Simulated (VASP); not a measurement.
# Ga16HN16 (a cell with a defect) in VASP: notebook

The runs below take Ga16HN16 (a cell with a defect) through single point, with PBE.

All numbers are computed with VASP 6.6.1; they aren't measurements. Logs are shortened: lines on timing, memory, paths and dates and some standing lists are left out, and cuts for length are marked.

**1. The cell of the first run**

The cell holds a defect, 33 atoms: a = 6.437 Å, b = 6.437 Å, c = 10.487 Å, α = 90.00°, β = 90.00°, γ = 120.00°.

**2. Single point, PBE**

Contents of INCAR:

```
SYSTEM = Ga16HN16
ALGO = Normal
EDIFF = 1E-6
ENCUT = 520
GGA = PE
GGA_COMPAT = .False.
ISIF = 2
ISMEAR = -1
LASPH = .True.
LCHARG = .False.
LREAL = Auto
LWAVE = .False.
NBANDS = 166
NELECT = 288.0
NELM = 120
PREC = Accurate
SIGMA = 0.01
```

Contents of KPOINTS:

```
k-points
0
Gamma
  1 1 1
  0 0 0
```

Contents of POSCAR:

```
Ga16HN16
1.0
    6.4372426901      0.0000000029      0.0000000000
   -3.2186213475      5.5748156985      0.0000000000
    0.0000000000      0.0000000000     10.4870679900
Ga N H
16 16 1
Direct
    0.3325264949      0.1656101001      0.2534766684
    0.1665230721      0.3296775499      0.5028811842
    0.3319043493      0.1652173402      0.7509798179
    0.1673924910      0.3367180262      0.9974365273
    0.2937142016      0.6461681886      0.2627438475
    0.1665160301      0.8354132723      0.5029054953
    0.3348826442      0.6666858925      0.7476341288
    0.1674061074      0.8293406721      0.9974534225
    0.8332073830      0.1764914454      0.2538107210
    0.6635806238      0.3310702798      0.5019331057
    0.8345723012      0.1700241690      0.7475134360
    0.6644915320      0.3315794029      0.9976464493
    0.8332718919      0.6554529285      0.2538592774
    0.6709317911      0.8347795103      0.5024520094
    0.8345450315      0.6630810813      0.7475157211
    0.6698112093      0.8342462238      0.9822096517
    0.3312009082      0.1648736636      0.4375538047
    0.1715156819      0.3422949902      0.1882298083
    0.3291801007      0.1638986226      0.9392620931
    0.1678419357      0.3341392553      0.6871434617
    0.3366310230      0.6676214452      0.4409449691
    0.1716098202      0.8279465351      0.1882576950
    0.3364909794      0.6675314393      0.9355316230
    0.1678161830      0.8321822892      0.6871918452
    0.8330855492      0.1667781417      0.4376628448
    0.6570973876      0.3278990589      0.1868615625
    0.8355835684      0.1721925529      0.9326232953
    0.6625473385      0.3305564410      0.6860718510
    0.8331211704      0.6649282903      0.4377124840
    0.7611338116      0.8798982321      0.1624376068
    0.8355799883      0.6620329090      0.9326460910
    0.6700109348      0.8342654385      0.6878612943
   -0.0646269051     -0.0329231019      0.1339753672
```

Potentials or basis: VASP PAW PBE potentials, release 64 (Ga_d, N, H).

Started as:

```
> cat potpaw_PBE.64/Ga_d/POTCAR potpaw_PBE.64/N/POTCAR potpaw_PBE.64/H/POTCAR > POTCAR
> mpirun -np 1 vasp_gam > vasp.out
```

OUTCAR:

```text
SYSTEM = Ga16HN16
   EDIFF = 1E-6
   ENCUT = 520
   GGA = PE
   ISIF = 2
   ISMEAR = -1
   LASPH = .True.
   LREAL = Auto
   NELECT = 288.0
   NELM = 120
   PREC = Accurate

 ion  position               nearest neighbor table
   1  0.333  0.166  0.253-  17 1.93  26 1.94  22 2.00  18 2.00
   2  0.167  0.330  0.503-  20 1.93  17 1.96  25 1.98  21 1.99
   3  0.332  0.165  0.751-  28 1.96  20 1.97  24 1.97  19 1.97
   4  0.167  0.337  0.997-  23 1.96  19 1.96  27 1.97  18 2.00
   5  0.294  0.646  0.263-  22 1.88  18 1.88  21 1.88
   6  0.167  0.835  0.503-  24 1.93  17 1.96  29 1.98  21 1.99
   7  0.335  0.667  0.748-  24 1.96  20 1.96  23 1.97  32 1.97
   8  0.167  0.829  0.997-  23 1.96  19 1.96  31 1.97  22 2.00
   9  0.833  0.176  0.254-  25 1.93  26 1.96  30 1.97  18 2.01
  10  0.664  0.331  0.502-  28 1.93  17 1.97  25 1.98  29 1.98
  11  0.835  0.170  0.748-  27 1.94  20 1.96  28 1.96  32 1.97
[... 19 lines left out ...]
  31  0.836  0.662  0.933-  15 1.94  16 1.95  12 1.96   8 1.97
  32  0.670  0.834  0.688-  14 1.94   7 1.97  15 1.97  11 1.97
  33  0.935  0.967  0.134-  30 1.02

  LATTYP: Found a hexagonal cell.
 ALAT       =     6.4372426901
 C/A-ratio  =     1.6291242221

  Lattice vectors:

 A1 = (   6.4372426901,   0.0000000029,   0.0000000000)
 A2 = (  -3.2186213475,   5.5748156985,   0.0000000000)
 A3 = (   0.0000000000,   0.0000000000,  10.4870679900)

Analysis of symmetry for initial positions (statically):
=====================================================================
 Subroutine PRICEL returns:
 Original cell was already a primitive cell.

 Routine SETGRP: Setting up the symmetry group for a
 hexagonal supercell.

 Subroutine GETGRP returns: Found  1 space group operations
 (whereof  1 operations were pure point group operations)
 out of a pool of 24 trial point group operations.

The static configuration has the point symmetry C_1 .

Analysis of symmetry for dynamics (positions and initial velocities):
=====================================================================
 Subroutine PRICEL returns:
 Original cell was already a primitive cell.

 Routine SETGRP: Setting up the symmetry group for a
 hexagonal supercell.

 Subroutine GETGRP returns: Found  1 space group operations
 (whereof  1 operations were pure point group operations)
 out of a pool of 24 trial point group operations.

The dynamic configuration has the point symmetry C_1 .

 Subroutine INISYM returns: Found  1 space group operations
 (whereof  1 operations are pure point group operations),
 and found     1 'primitive' translations

----------------------------------------------------------------------------------------

                                     Primitive cell

  volume of cell :     376.3436

  direct lattice vectors                    reciprocal lattice vectors
     6.437242690  0.000000003  0.000000000     0.155346015  0.089689064  0.000000000
    -3.218621348  5.574815699  0.000000000    -0.000000000  0.179378127  0.000000000
     0.000000000  0.000000000 10.487067990     0.000000000  0.000000000  0.095355537

  length of vectors
     6.437242690  6.437242690 10.487067990     0.179378127  0.179378127  0.095355537

  position of ions in fractional coordinates (direct lattice)
     0.332526495  0.165610100  0.253476668
     0.166523072  0.329677550  0.502881184
     0.331904349  0.165217340  0.750979818
     0.167392491  0.336718026  0.997436527
     0.293714202  0.646168189  0.262743847
     0.166516030  0.835413272  0.502905495
[... 25 lines left out ...]
     0.670010935  0.834265438  0.687861294
     0.935373095  0.967076898  0.133975367

  ion indices of the primitive-cell ions
   primitive index   ion index
                 1           1
                 2           2
                 3           3
                 4           4
                 5           5
                 6           6
[... 25 lines left out ...]
                32          32
                33          33

----------------------------------------------------------------------------------------

 KPOINTS: k-points

Automatic generation of k-mesh.
 Grid dimensions read from file:
 generate k-points for:    1    1    1

 Generating k-lattice:

  Cartesian coordinates                     Fractional coordinates (reciprocal lattice)
     0.155346015  0.089689064  0.000000000     1.000000000  0.000000000  0.000000000
    -0.000000000  0.179378127  0.000000000    -0.000000000  1.000000000  0.000000000
     0.000000000  0.000000000  0.095355537     0.000000000  0.000000000  1.000000000

  Length of vectors
     0.179378127  0.179378127  0.095355537

  Shift w.r.t. Gamma in fractional coordinates (k-lattice)
     0.000000000  0.000000000  0.000000000

 Subroutine IBZKPT returns following result:
 ===========================================

 Found      1 irreducible k-points:

 Following reciprocal coordinates:
            Coordinates               Weight
  0.000000  0.000000  0.000000      1.000000
   k-points           NKPTS =      1   k-points in BZ     NKDIM =      1   number of bands    NBANDS=    166
   number of dos      NEDOS =    301   number of ions     NIONS =     33
   total plane-waves  NPLWV = 184320
   dimension x,y,z NGX =    48 NGY =   48 NGZ =   80
   dimension x,y,z NGXF=    96 NGYF=   96 NGZF=  160
   ions per type =              16  16   1
   NGX,Y,Z   is equivalent  to a cutoff of  12.40, 12.40, 12.68 a.u.
   NGXF,Y,Z  is equivalent  to a cutoff of  24.79, 24.79, 25.36 a.u.
 SYSTEM =  Ga16HN16
   PREC   = accura    normal or accurate (medium, high low for compatibility)
   ISTART =      0    job   : 0-new  1-cont  2-samecut
   ICHARG =      2    charge: 1-file 2-atom 10-const
   ISPIN  =      1    spin polarized calculation?
   LNONCOLLINEAR =      F non collinear calculations
   LSORBIT =      F    spin-orbit coupling
   LASPH  =      T    aspherical Exc in radial PAW
   ENCUT  =  520.0 eV  38.22 Ry    6.18 a.u.  11.97 11.97 19.50*2*pi/ulx,y,z
   NELM   =    120;   NELMIN=  2; NELMDL= -5     # of ELM steps
   EDIFF  = 0.1E-05   stopping-criterion for ELM
   LREAL  =      T    real-space projection
   EDIFFG = 0.1E-04   stopping-criterion for IOM
   NSW    =      0    number of steps for IOM
   IBRION =     -1    ionic relax: 0-MD 1-quasi-New 2-CG
   NFREE  =      0    steps in history (QN), initial steepest desc. (CG)
   ISIF   =      2    stress and relaxation
   ISYM   =      2    0-nonsym 1-usesym 2-fastsym
   POTIM  = 0.5000    time-step for ionic-motion
   TEBEG  =    0.0;   TEEND  =   0.0 temperature during run
   PSTRESS=    0.0 pullay stress
   NELECT =     288.0000    total number of electrons
   NUPDOWN=      -1.0000    fix difference up-down
   EMIN   =  10.00;   EMAX   =-10.00  energy-range for DOS
   EFERMI =   0.00;   METHOD = LEGACY
   ISMEAR =    -1;   SIGMA  =   0.01  broadening in eV -4-tet -1-fermi 0-gaus
   EFERMI_NEDOS =   21; number of points for ismear=-14 and -15
   IALGO  =     38    algorithm
   IMIX   =      4    mixing-type and parameters
     AMIX     =   0.40;   BMIX     =  1.00
     AMIX_MAG =   1.60;   BMIX_MAG =  1.00
  volume/ion in A,a.u.               =      11.40        76.96
  Fermi-wavevector in a.u.,A,eV,Ry     =   1.497422  2.829717 30.507965  2.242272
  Thomas-Fermi vector in A             =   2.609312
   LORBIT       =      0    0 simple, 1 ext, 2 COOP (PROOUT), +10 PAW based schemes
   GGA     = PE    functional components
   LHFCALC =     F    Hartree Fock is set to
   AEXX    =    0.0000 exact exchange contribution
   IVDW    =     0    specifies the selected vdW correction
   LEPSILON=     F    determine dielectric tensor
   LRPA    =     F    only Hartree local field effects (RPA)
 non-spin polarized calculation
  energy-cutoff  :      520.00
  volume of cell :      376.34
 maximum number of plane-waves:      5057
 NGX is ok and might be reduce to    48
   NGX = 23   NGY = 23   NGZ = 39

 number of electron     288.0000006 magnetization

 Free energy of the ion-electron system (eV)
  ---------------------------------------------------
  ext. energy  EPLUGINS =         0.00000000
  ---------------------------------------------------
  free energy    TOTEN  =      -190.63032595 eV

  energy without entropy =     -190.63032595  energy(sigma->0) =     -190.63032595

 E-fermi :   5.6252     XC(G=0): -11.4340

 val. band max:        5.3843702742   @ k =   0.0000   0.0000   0.0000
 cond. band min:       6.7991181183   @ k =   0.0000   0.0000   0.0000
 fundamental gap:      1.4147478441
 Fermi energy:         5.6251888476

 k-point     1 :       0.0000    0.0000    0.0000
  band No.  band energies     occupation
      1     -11.3574      2.00000
      2     -10.3968      2.00000
      3     -10.0815      2.00000
      4     -10.0373      2.00000
      5      -9.9928      2.00000
      6      -9.9334      2.00000
[... 148 lines left out ...]
    155      10.0224      0.00000
    156      10.1626      0.00000
 [bands above 156 left out]

------------------------ aborting loop because EDIFF is reached ----------------------------------------

  FORCE on cell =-STRESS in cart. coord.  units (eV):
  Direction    XX          YY          ZZ          XY          YZ          ZX
  --------------------------------------------------------------------------------------
  -------------------------------------------------------------------------------------
  Total        6.6011578      6.5527676    -12.1113169      0.0441395     -0.2984061     -0.5079890
  in kB       28.1025816     27.8965740    -51.5605414      0.1879115     -1.2703805     -2.1626209
  external PRESSURE =       1.4795381 kB  Pullay stress =       0.0000000 kB

 VOLUME and BASIS-vectors are now :
 -----------------------------------------------------------------------------
  energy-cutoff  :      520.00
  volume of cell :      376.34
      direct lattice vectors                 reciprocal lattice vectors
     6.437242690  0.000000003  0.000000000     0.155346015  0.089689064  0.000000000
    -3.218621348  5.574815699  0.000000000    -0.000000000  0.179378127  0.000000000
     0.000000000  0.000000000 10.487067990     0.000000000  0.000000000  0.095355537

 POSITION                                       TOTAL-FORCE (eV/Angst)
 -----------------------------------------------------------------------------------
      1.60752      0.92325      2.65823         0.007365      0.000507     -0.000442
      0.01084      1.83789      5.27375         0.003388     -0.007507      0.011747
      1.60478      0.92106      7.87558         0.000690     -0.001439     -0.001859
     -0.00622      1.87714     10.46018         0.001503     -0.003839     -0.013600
     -0.18906      3.60227      2.75541        -0.013120     -0.005477     -0.021346
     -1.61697      4.65728      5.27400        -0.005535      0.009172      0.013815
[... 25 lines left out ...]
      1.62784      4.65088      7.21365        -0.002593      0.001907     -0.006458
      2.90857      5.39128      1.40501         0.014891      0.007365     -0.011910
 -----------------------------------------------------------------------------------
    total drift:                               -0.003236     -0.009619     -0.000068

  FREE ENERGIE OF THE ION-ELECTRON SYSTEM (eV)
  ---------------------------------------------------
  free  energy   TOTEN  =      -190.6303259470 eV

  energy  without entropy=     -190.6303259470  energy(sigma->0) =     -190.63032595
```

Run time: 2.4 min. Hardware: 1 thread of Intel Xeon Platinum 8375C at 2.90GHz (Ice Lake), shared host; peak memory 0.41 GiB.

Results:

```yaml
Free_energy: -190.6303 eV
Largest_force: 0.030 eV/Å
```

Forces in eV/Å, atoms in the order of the input:
```
Ga   0.007  0.001  0.000
Ga   0.003 -0.008  0.012
Ga   0.001 -0.001 -0.002
Ga   0.002 -0.004 -0.014
Ga  -0.013 -0.005 -0.021
Ga  -0.006  0.009  0.014
Ga  -0.005 -0.002  0.001
Ga   0.000 -0.003 -0.015
Ga  -0.013  0.005  0.003
Ga  -0.005 -0.002  0.017
Ga  -0.001  0.002  0.004
Ga   0.002  0.000 -0.012
Ga  -0.002 -0.016 -0.002
Ga   0.002  0.000  0.012
Ga   0.005 -0.001  0.008
Ga  -0.011 -0.010 -0.009
N   -0.002  0.002 -0.006
N    0.001  0.028  0.013
N    0.004  0.003  0.005
N   -0.001  0.001 -0.005
N    0.002  0.000 -0.011
N    0.021 -0.016  0.010
N    0.011  0.010  0.010
N    0.000  0.003 -0.009
N    0.002  0.001  0.000
N   -0.005  0.000  0.007
N   -0.001 -0.001  0.006
N    0.001 -0.001 -0.008
N   -0.001  0.002 -0.003
N   -0.011 -0.006  0.011
N   -0.002  0.002  0.004
N   -0.003  0.002 -0.006
H    0.015  0.007 -0.012
```

Caveat: the k points lie up to 1.13 Å⁻¹ apart, too coarse for converged energies, forces and pressures; the cell carries a net charge on a neutralising background, which shifts energy and pressure; the cell is charged against a uniform background, so pressure and absolute levels hang on convention.

**3. Single point, PBE**

Contents of INCAR:

```
SYSTEM = Ga16HN16
PREC = Accurate
ENCUT = 520
EDIFF = 1E-6
ISMEAR = -1
SIGMA = 0.01
LREAL = Auto
LASPH = .TRUE.
NELM = 120
ALGO = Normal
ISIF = 2
LWAVE = .FALSE.
LCHARG = .TRUE.
GGA = PE
LELF = .TRUE.
LVHAR = .TRUE.
NELECT = 288.0
NBANDS = 166
GGA_COMPAT = .FALSE.
```

Contents of KPOINTS:

```
Automatic mesh
0
G
  1 1 1
  0 0 0
```

Contents of POSCAR:

```
Ga16HN16
1.0
    6.4372426900      0.0000000000      0.0000000000
   -3.2186213500      5.5748157000      0.0000000000
    0.0000000000      0.0000000000     10.4870679900
Ga N H
16 16 1
Direct
    0.3299014115      0.1647257262      0.2523584522
    0.1662623047      0.3364069457      0.4974233531
    0.3310012634      0.1652737341      0.7321003027
    0.1675500855      0.3441703102      1.0036810678
    0.3372971334      0.6684114487      0.2518423765
    0.1662663612      0.8294281554      0.4974205930
    0.3363670263      0.6679296020      0.7475259869
    0.1675315591      0.8228707411      1.0036740261
    0.8343330303      0.1640534787      0.2527866551
    0.6659573225      0.3327683825      0.4975159433
    0.8333947968      0.1702066836      0.7472908293
    0.7069090606      0.3532136640      1.0125634651
    0.8343414119      0.6698034641      0.2527880045
    0.6689307819      0.8342554591      0.5008673172
    0.8334003468      0.6627532794      0.7472836604
    0.6684792776      0.8339919719      1.0033006293
    0.3308287181      0.1651901651      0.4377436500
    0.1677138607      0.3345691178      0.1875958823
    0.2397269888      0.1196073884      0.9124231491
    0.1651672549      0.3374584188      0.6825356700
    0.3383205761      0.6689416021      0.4359488176
    0.1677046445      0.8326770671      0.1875931713
    0.3438810943      0.6716977676      0.9367315698
    0.1651975440      0.8272720726      0.6825391107
    0.8329696900      0.1672323263      0.4370267103
    0.6641702941      0.3318576786      0.1907999585
    0.8292164440      0.1717006662      0.9381212243
    0.6642267838      0.3318848959      0.6853930613
    0.8329769788      0.6653199245      0.4370367362
    0.6696767632      0.8345923065      0.1873817911
    0.8292304887      0.6570402756      0.9380993338
    0.6716485598      0.8356153065      0.6891291083
    0.0655401259      0.0325377725     -0.1161014003
```

Potentials or basis: VASP PAW PBE potentials, release 64 (Ga_d, N, H).

Started as:

```
> cat potpaw_PBE.64/Ga_d/POTCAR potpaw_PBE.64/N/POTCAR potpaw_PBE.64/H/POTCAR > POTCAR
> mpirun -np 1 vasp_gam > vasp.out
```

Wall time 2.8 min (1 thread of Intel Xeon Platinum 8375C at 2.90GHz (Ice Lake), shared host); peak memory 0.41 GiB.

Results (log left out):

```yaml
Free_energy: -190.6304 eV
Largest_force: 0.025 eV/Å
```

Forces on the atoms (eV/Å):
```
Ga  -0.002 -0.001  0.004
Ga   0.000 -0.003  0.000
Ga   0.008  0.004 -0.002
Ga   0.005  0.012  0.014
Ga   0.002  0.002  0.008
Ga  -0.002 -0.001  0.001
Ga  -0.005  0.001 -0.009
Ga   0.013  0.000  0.015
Ga   0.000 -0.007  0.004
Ga   0.002  0.000 -0.004
Ga   0.002 -0.004 -0.007
Ga   0.010  0.007 -0.005
Ga  -0.006  0.005  0.005
Ga   0.001  0.000 -0.005
Ga   0.000  0.003 -0.009
Ga  -0.010 -0.006  0.006
N   -0.001  0.001 -0.001
N    0.000  0.002 -0.007
N    0.013  0.010 -0.001
N    0.007  0.000  0.005
N   -0.002 -0.002 -0.002
N    0.002 -0.001 -0.008
N    0.000 -0.001  0.004
N    0.003  0.004  0.004
N    0.001  0.004 -0.001
N   -0.001 -0.002 -0.011
N   -0.011  0.006  0.002
N   -0.009 -0.004  0.010
N    0.003 -0.001 -0.001
N    0.001  0.002 -0.003
N   -0.002 -0.014  0.004
N   -0.002 -0.003  0.006
H   -0.018 -0.011 -0.013
```

Levels at points of the mesh, in eV from the Fermi level:
| k point | band 142 | band 143 | band 144 | band 145 | band 146 | band 147 |
| --- | --- | --- | --- | --- | --- | --- |
| (0.00, 0.00, 0.00) | -0.53 | -0.38 | -0.32 | 1.09 | 2.54 | 3.31 |

Caveat: the k points lie up to 1.13 Å⁻¹ apart, too coarse for converged energies, forces and pressures; the cell carries a net charge on a neutralising background, which shifts energy and pressure; the cell is charged against a uniform background, so pressure and absolute levels hang on convention.

(Part 1 of 2 ends here.)
